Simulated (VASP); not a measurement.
# Al4B3Sb (Pmm2) in VASP: single point with PBE

Aim: the single point of Al4B3Sb with PBE.

Everything below comes from runs of VASP 6.6.1. Logs are shortened: lines on timing, memory, paths and dates and some standing lists are left out, and cuts for length are marked.

### Step 1. The cell of the first run

The structure is orthorhombic, space group Pmm2 (No. 25). Conventional cell: a = 3.102 Å, b = 3.301 Å, c = 10.833 Å, α = 90.00°, β = 90.00°, γ = 90.00°. Within 3.4 Å of Al (site symmetry mm2) lie 6 B at 2.38 to 2.41 Å and 1 Sb at 2.73 Å and 6 Al at 2.88 to 3.30 Å. Within 3.4 Å of Al (site symmetry mm2) lie 5 B at 2.33 to 2.39 Å and 10 Al at 2.67 to 3.30 Å. Al (site symmetry mm2) has 2 B at 2.33 Å and 6 Al at 2.67 to 3.30 Å and 4 Sb at 2.92 Å within 3.4 Å. Al (site symmetry mm2) has 7 B at 2.20 to 2.37 Å and 6 Al at 2.82 to 2.88 Å within 2.9 Å. B (site symmetry mm2) has 2 B at 1.78 Å and 7 Al at 2.37 to 2.39 Å within 2.4 Å. Within 2.5 Å of B (site symmetry mm2) lie 2 B at 1.78 Å and 6 Al at 2.29 to 2.41 Å. Within 2.9 Å of B (site symmetry mm2) lie 7 Al at 2.20 to 2.33 Å. Within 3.6 Å of Sb (site symmetry mm2) lie 5 Al at 2.73 to 2.92 Å and 4 Sb at 3.10 to 3.30 Å.

The cell was generated, and may not be a known phase.

### Step 2. Single point, PBE

INCAR reads:

```
  PREC = Accurate
  ENCUT = 500
  EDIFF = 1E-6
  ISMEAR = 0
  SIGMA = 0.2
  LREAL = F
  LASPH = T
  NELM = 120
  ALGO = Normal
  ISIF = 2
  LWAVE = F
  LCHARG = T
  GGA = PE
  LELF = T
  LVHAR = T
  NBANDS = 23
  GGA_COMPAT = F
```

KPOINTS reads:

```
regular mesh
0
Gamma
  5 4 2
```

POSCAR reads:

```
Al4B3Sb
1.0
    3.3008136519      0.0000000000      0.0000000000
    0.0000000000      3.1019058431      0.0000000000
    0.0000000000      0.0000000000     10.8331350966
Al B Sb
4 3 1
Direct
    0.5000000000      0.5000000000      0.0737788572
    0.0000000000      0.5000000000      0.6957696080
    0.0000000000      0.0000000000      0.4953906493
    0.5000000000      0.0000000000      0.8501139821
    0.0000000000      0.5000000000      0.9160108180
    0.0000000000      0.0000000000     -0.0035036222
    0.5000000000      0.0000000000      0.6467123571
    0.5000000000      0.5000000000      0.3257273805
```

Potentials or basis: VASP PAW PBE potentials, release 64 (Al, B, Sb).

On the command line:

```
$ cat potpaw_PBE.64/Al/POTCAR potpaw_PBE.64/B/POTCAR potpaw_PBE.64/Sb/POTCAR > POTCAR
$ mpirun -np 1 vasp_std > vasp.out
```

OUTCAR:

```text
PREC = Accurate
   ENCUT = 500
   EDIFF = 1E-6
   ISMEAR = 0
   LREAL = F
   LASPH = T
   NELM = 120
   ISIF = 2
   GGA = PE

 ion  position               nearest neighbor table
   1  0.500  0.500  0.074-   5 2.38   5 2.38   6 2.41   6 2.41   6 2.41   6 2.41   8 2.73   4 2.88
                             4 2.88
   2  0.000  0.500  0.696-   7 2.33   7 2.33   7 2.33   7 2.33   5 2.39   3 2.67   3 2.67   4 2.82
                             4 2.82   4 2.82   4 2.82
   3  0.000  0.000  0.495-   7 2.33   7 2.33   2 2.67   2 2.67   8 2.92   8 2.92   8 2.92   8 2.92

   4  0.500  0.000  0.850-   7 2.20   6 2.29   6 2.29   5 2.37   5 2.37   5 2.37   5 2.37   2 2.82
                             2 2.82   2 2.82   2 2.82   1 2.88   1 2.88
   5  0.000  0.500  0.916-   6 1.78   6 1.78   4 2.37   4 2.37   4 2.37   4 2.37   1 2.38   1 2.38
                             2 2.39
   6  0.000  0.000  0.996-   5 1.78   5 1.78   4 2.29   4 2.29   1 2.41   1 2.41   1 2.41   1 2.41

   7  0.500  0.000  0.647-   4 2.20   3 2.33   3 2.33   2 2.33   2 2.33   2 2.33   2 2.33
   8  0.500  0.500  0.326-   1 2.73   3 2.92   3 2.92   3 2.92   3 2.92

  LATTYP: Found a simple orthorhombic cell.
 ALAT       =     3.1019058431
 B/A-ratio  =     1.0641243864
 C/A-ratio  =     3.4924126149

  Lattice vectors:

 A1 = (   0.0000000000,  -3.1019058431,   0.0000000000)
 A2 = (   3.3008136519,   0.0000000000,   0.0000000000)
 A3 = (   0.0000000000,   0.0000000000,  10.8331350966)

Analysis of symmetry for initial positions (statically):
=====================================================================
 Subroutine PRICEL returns:
 Original cell was already a primitive cell.

 Routine SETGRP: Setting up the symmetry group for a
 simple orthorhombic supercell.

 Subroutine GETGRP returns: Found  4 space group operations
 (whereof  4 operations were pure point group operations)
 out of a pool of  8 trial point group operations.

The static configuration has the point symmetry C_2v.

Analysis of symmetry for dynamics (positions and initial velocities):
=====================================================================
 Subroutine PRICEL returns:
 Original cell was already a primitive cell.

 Routine SETGRP: Setting up the symmetry group for a
 simple orthorhombic supercell.

 Subroutine GETGRP returns: Found  4 space group operations
 (whereof  4 operations were pure point group operations)
 out of a pool of  8 trial point group operations.

The dynamic configuration has the point symmetry C_2v.

[... 108 lines left out ...]
   NFREE  =      0    steps in history (QN), initial steepest desc. (CG)
   ISIF   =      2    stress and relaxation
   ISYM   =      2    0-nonsym 1-usesym 2-fastsym
   POTIM  = 0.5000    time-step for ionic-motion
   TEBEG  =    0.0;   TEEND  =   0.0 temperature during run
   PSTRESS=    0.0 pullay stress
   NELECT =      26.0000    total number of electrons
   NUPDOWN=      -1.0000    fix difference up-down
   EMIN   =  10.00;   EMAX   =-10.00  energy-range for DOS
   EFERMI =   0.00;   METHOD = LEGACY
   ISMEAR =     0;   SIGMA  =   0.20  broadening in eV -4-tet -1-fermi 0-gaus
   EFERMI_NEDOS =   21; number of points for ismear=-14 and -15
   IALGO  =     38    algorithm
   IMIX   =      4    mixing-type and parameters
     AMIX     =   0.40;   BMIX     =  1.00
     AMIX_MAG =   1.60;   BMIX_MAG =  1.00
  volume/ion in A,a.u.               =      13.86        93.56
  Fermi-wavevector in a.u.,A,eV,Ry     =   1.009403  1.907496 13.862906  1.018895
  Thomas-Fermi vector in A             =   2.142329
   LORBIT       =      0    0 simple, 1 ext, 2 COOP (PROOUT), +10 PAW based schemes
   GGA     = PE    functional components
   LHFCALC =     F    Hartree Fock is set to
   AEXX    =    0.0000 exact exchange contribution
   IVDW    =     0    specifies the selected vdW correction
   LEPSILON=     F    determine dielectric tensor
   LRPA    =     F    only Hartree local field effects (RPA)
 non-spin polarized calculation
 Gauss-broadening in eV      SIGMA  =   0.20
  energy-cutoff  :      500.00
  volume of cell :      110.92
 maximum number of plane-waves:      2832
   NGX = 13   NGY = 11   NGZ = 39

 number of electron      25.9999999 magnetization

 Free energy of the ion-electron system (eV)
  ---------------------------------------------------
  ext. energy  EPLUGINS =         0.00000000
  ---------------------------------------------------
  free energy    TOTEN  =       -37.44042696 eV

  energy without entropy =      -37.40363456  energy(sigma->0) =      -37.42203076

 E-fermi :   8.1049     XC(G=0): -10.5799

 val. band max:        8.0991087536   @ k =   0.0000   0.0000   0.5000
 cond. band min:       8.2685060087   @ k =   0.2000   0.5000   0.0000
 fundamental gap:      0.1693972551
 Fermi energy:         8.1049341193

 k-point     1 :       0.0000    0.0000    0.0000
  band No.  band energies     occupation
      1      -5.6946      2.00000
      2      -4.0253      2.00000
      3      -3.2502      2.00000
      4       0.0743      2.00000
      5       1.1784      2.00000
      6       4.6233      2.00000
[... 457 lines left out ...]
     22      11.5342      0.00000
     23      12.6680      0.00000

------------------------ aborting loop because EDIFF is reached ----------------------------------------

  FORCE on cell =-STRESS in cart. coord.  units (eV):
  Direction    XX          YY          ZZ          XY          YZ          ZX
  --------------------------------------------------------------------------------------
  -------------------------------------------------------------------------------------
  Total       -0.1057582     -0.2554612      0.1887979      0.0000000      0.0000000      0.0000000
  in kB       -1.5276396     -3.6900455      2.7271181      0.0000000      0.0000000      0.0000000
  external PRESSURE =      -0.8301890 kB  Pullay stress =       0.0000000 kB

 VOLUME and BASIS-vectors are now :
 -----------------------------------------------------------------------------
  energy-cutoff  :      500.00
  volume of cell :      110.92
      direct lattice vectors                 reciprocal lattice vectors
     3.300813652  0.000000000  0.000000000     0.302955606  0.000000000  0.000000000
     0.000000000  3.101905843  0.000000000     0.000000000  0.322382448  0.000000000
     0.000000000  0.000000000 10.833135097     0.000000000  0.000000000  0.092309381

 POSITION                                       TOTAL-FORCE (eV/Angst)
 -----------------------------------------------------------------------------------
      1.65041      1.55095      0.79926         0.000000      0.000000     -0.018853
      0.00000      1.55095      7.53737         0.000000      0.000000     -0.003055
      0.00000      0.00000      5.36663         0.000000      0.000000      0.024431
      1.65041      0.00000      9.20940         0.000000      0.000000     -0.014803
      0.00000      1.55095      9.92327         0.000000      0.000000     -0.012126
      0.00000      0.00000     10.79518         0.000000      0.000000      0.021104
      1.65041      0.00000      7.00592         0.000000      0.000000     -0.003798
      1.65041      1.55095      3.52865         0.000000      0.000000      0.007100
 -----------------------------------------------------------------------------------
    total drift:                               -0.000000     -0.000000     -0.000175

  FREE ENERGIE OF THE ION-ELECTRON SYSTEM (eV)
  ---------------------------------------------------
  free  energy   TOTEN  =       -37.4404269591 eV

  energy  without entropy=      -37.4036345567  energy(sigma->0) =      -37.42203076
```

OSZICAR:

```text
N       E                     dE             d eps       ncg     rms          rms(c)
DAV:   1     0.509670581948E+02    0.50967E+02   -0.99638E+03   828   0.930E+02
DAV:   2    -0.365191107708E+02   -0.87486E+02   -0.82871E+02  1032   0.144E+02
DAV:   3    -0.417949588157E+02   -0.52758E+01   -0.51974E+01  1145   0.351E+01
DAV:   4    -0.418674431898E+02   -0.72484E-01   -0.72451E-01  1011   0.445E+00
DAV:   5    -0.418689925974E+02   -0.15494E-02   -0.15493E-02  1161   0.703E-01    0.884E+00
DAV:   6    -0.378269318137E+02    0.40421E+01   -0.28746E+01  1027   0.178E+01    0.434E+00
DAV:   7    -0.374825450632E+02    0.34439E+00   -0.37828E+00   993   0.811E+00    0.208E+00
DAV:   8    -0.374488173054E+02    0.33728E-01   -0.32951E-01  1042   0.255E+00    0.116E+00
DAV:   9    -0.374415477172E+02    0.72696E-02   -0.43085E-02  1014   0.103E+00    0.526E-01
DAV:  10    -0.374404774648E+02    0.10703E-02   -0.41311E-03  1025   0.319E-01    0.224E-01
DAV:  11    -0.374404245007E+02    0.52964E-04   -0.74168E-04  1051   0.136E-01    0.750E-02
DAV:  12    -0.374404274540E+02   -0.29533E-05   -0.12632E-04  1080   0.517E-02    0.232E-02
DAV:  13    -0.374404267574E+02    0.69658E-06   -0.24769E-05  1064   0.228E-02    0.834E-03
DAV:  14    -0.374404269591E+02   -0.20166E-06   -0.37176E-06   975   0.987E-03
   1 F= -.37440427E+02 E0= -.37422031E+02  d E =-.367924E-01
```

stdout:

```text
POSCAR found type information on POSCAR AlB Sb
 POSCAR found :  3 types and       8 ions
 scaLAPACK will be used
 LDA part: xc-table for (Slater+PW92), standard interpolation
 POSCAR, INCAR and KPOINTS ok, starting setup
 FFT: planning ... GRIDC
 FFT: planning ... GRID_SOFT
 FFT: planning ... GRID
 WAVECAR not read
 entering main loop
```

It took 35 s on 1 thread of Intel Xeon 8481C, shared host; peak memory 0.22 GiB.

What came out:

```yaml
Free_energy: -37.4404 eV
Pressure: -0.1 GPa
Largest_force: 0.024 eV/Å
Band_gap_on_the_k_mesh: zero (bands 13 and 14 overlap by 3.31 eV)
```

Forces on the atoms (eV/Å):
```
Al   0.000  0.000 -0.019
Al   0.000  0.000 -0.003
Al   0.000  0.000  0.024
Al   0.000  0.000 -0.015
B    0.000  0.000 -0.012
B    0.000  0.000  0.021
B    0.000  0.000 -0.004
Sb   0.000  0.000  0.007
```

Levels at points of the mesh, in eV from the Fermi level:
```csv
k point,band 8,band 9,band 10,band 11,band 12,band 13,band 14,band 15,band 16,band 17
"(0.00, 0.00, 0.00)",-2.68,-1.73,-1.07,0.49,0.91,1.49,1.99,2.64,3.11,3.17
"(0.00, 0.50, 0.00)",-4.29,-3.57,-3.38,-0.19,-0.09,0.47,1.31,1.71,2.23,3.09
"(0.00, 0.00, 0.50)",-3.36,-1.09,-0.01,0.48,0.89,1.62,1.82,2.29,2.82,3.06
"(0.00, 0.50, 0.50)",-4.94,-2.64,-2.54,-0.21,-0.19,-0.09,0.47,0.72,3.72,3.99
```

Caveat: the k points lie up to 0.51 Å⁻¹ apart, too coarse for converged energies and pressures of a metal; spin-orbit coupling is left out, which moves the levels of the heavy elements.

The gap in the log of VASP goes by the Fermi energy; the results here count the filled bands.